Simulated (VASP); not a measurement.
**ScAlN2: single point with LDA**

Crystal: ScAlN2.

```xyz
4
Lattice="3.0446 0.0000 0.0000 0.0000 3.0446 0.0000 0.0000 0.0000 4.3190" Properties=species:S:1:pos:R:3 pbc="T T T"
Sc    0.0000    0.0000    0.0000
N     0.0000    0.0000    2.1595
N     1.5223    1.5223    0.0000
Al    1.5223    1.5223    2.1595
```

```yaml
Program: VASP 6.6.1
Task: single point
Functional: LDA
Potentials_or_basis: VASP PAW LDA potentials, release 64 (Sc_sv, N, Al)
Cutoff: 600 eV
k_mesh: 4 × 4 × 2
Occupations: gaussian, width 0.01 eV
Spin: no spin polarisation
```

```
Pressure               : -5.5 GPa
Band gap on the k mesh : 0.45 eV
```

Stress tensor (GPa, compression positive):
```
-5.83  0.00  0.00
 0.00 -5.83  0.00
 0.00  0.00 -4.76
```

Levels at points of the mesh, in eV from the valence-band top:
| k point | band 9 | band 10 | band 11 | band 12 | band 13 | band 14 | band 15 | band 16 |
| --- | --- | --- | --- | --- | --- | --- | --- | --- |
| (0.00, 0.00, 0.00) | -2.11 | -0.01 | 0.00 | 0.00 | 0.45 | 2.42 | 3.68 | 3.68 |
| (0.50, 0.00, 0.00) | -4.55 | -2.97 | -1.64 | -1.23 | 4.24 | 4.53 | 5.12 | 6.36 |
| (0.50, 0.50, 0.00) | -3.06 | -1.25 | -1.25 | -0.71 | 0.99 | 0.99 | 2.00 | 5.65 |
| (0.00, 0.00, 0.50) | -2.23 | -2.23 | -0.49 | -0.49 | 0.71 | 4.53 | 5.09 | 5.09 |
| (0.50, 0.00, 0.50) | -2.98 | -2.93 | -1.62 | -1.49 | 4.79 | 4.97 | 5.31 | 5.31 |
| (0.50, 0.50, 0.50) | -4.23 | -2.85 | -2.28 | -2.28 | 3.76 | 3.76 | 5.42 | 6.08 |

It took 11 s on 1 thread of AMD EPYC 7R43 64-Core Processor (Zen 3), on a shared host, peak memory 0.11 GiB.

Caveat: the k points lie up to 0.73 Å⁻¹ apart; semilocal functionals underestimate gaps, and a narrow one can read as zero. A k mesh can miss the band edges.
